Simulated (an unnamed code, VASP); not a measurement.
GaP in VASP and in the unnamed code

```xyz
2
Lattice="3.4567 0.0000 0.0000 0.0000 3.4567 0.0000 0.0000 0.0000 2.8026" Properties=species:S:1:pos:R:3 pbc="T T T"
Ga    0.0000    0.0000    0.0000
P     1.7283    1.7283    1.4013
```

Alike in both runs: functional PBE-based screened hybrid with a share of 0.25 of exact exchange and HFSCREEN = 0.3; k mesh 4 × 4 × 5; occupations fermi-dirac, width 0.05 eV; no spin polarisation.

|  | VASP | unnamed code |
| --- | --- | --- |
| version | VASP 6.6.1 | unnamed code |
| potentials or method | VASP PAW PBE potentials, release 64 (Ga_d, P) | unnamed-code PAW |
| plane-wave cutoff (eV) | 520 | 420 |
| valence electrons in the cell | 18 | 18 |
| task | single point | band structure |

The unnamed code gave:

| Item | Value |
| --- | --- |
| gap on the k mesh at the Fermi level (eV) | none |
| pressure (GPa) | -0.8 |
| traceless stress, the component that is largest in VASP (GPa) | 12.94 |

**Question.** Which values does VASP return?

**Answer.** gap on the k mesh at the Fermi level (eV): none; pressure (GPa): -0.8; traceless stress, the component that is largest in VASP (GPa): 12.98.

VASP's potentials were made for PBE, not for PBE-based screened hybrid. A gap of «none» marks a metal or a gap that the smearing closes. With one functional, cell and mesh, what is left measures potentials, basis and numerics.

The k mesh is coarse, so the values compare programs but aren't converged.

Run times:

|  | VASP | unnamed code |
| --- | --- | --- |
| wall time | not given | 107 s |
| run on | 1 core | 2 threads |
| processor | Intel Xeon Platinum 8259CL (Skylake/Cascade Lake) | Intel Xeon Platinum 8259CL (Skylake/Cascade Lake) |
| launch command | `mpirun -np 1 vasp_std > vasp.out` | `dft run input.yaml --threads 2 --pin off --max-ram 5632MiB --backend cpu --events-out ev --progress --plain --runs-dir out` |

Each run was timed once on a shared host, so it is rough. A run may also have computed things that aren't shown. The unnamed code was a development build.
